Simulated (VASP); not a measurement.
A run of VASP 6.6.1:

Contents of INCAR:

```
  PREC = Accurate
  ENCUT = 520
  EDIFF = 1E-6
  ISMEAR = -1
  SIGMA = 0.02
  LREAL = False
  LASPH = True
  NELM = 60
  ALGO = Normal
  ISIF = 2
  LWAVE = False
  LCHARG = False
  GGA = PS
  NBANDS = 14
```

KPOINTS

```
Automatic mesh
0
Gamma
  11 11 6
```

File POSCAR:

```
Re
1.0
    2.7513831298      0.0000000000      0.0000000000
   -1.3756915649      2.3827676859      0.0000000000
    0.0000000000      0.0000000000      4.4381531916
Re
2
Direct
    0.3333333333      0.6666666667      0.2500000000
    0.6666666667      0.3333333333      0.7500000000
```

Potentials or basis: VASP PAW PBE potentials, release 64 (Re).

Launch:

```console
$ cat potpaw_PBE.64/Re/POTCAR > POTCAR
$ mpirun -np 1 vasp_std > vasp.out
```

Hardware: 1 thread of AMD EPYC 9R45 96-Core Processor (Zen 5) (shared host).

Problem. Estimate the wall time of this run.

Solution. Run time: 12 s on 1 thread of AMD EPYC 9R45 96-Core Processor (Zen 5), with other jobs on the host, peak memory 0.12 GiB. Counts: scf iterations 11, k points 64.
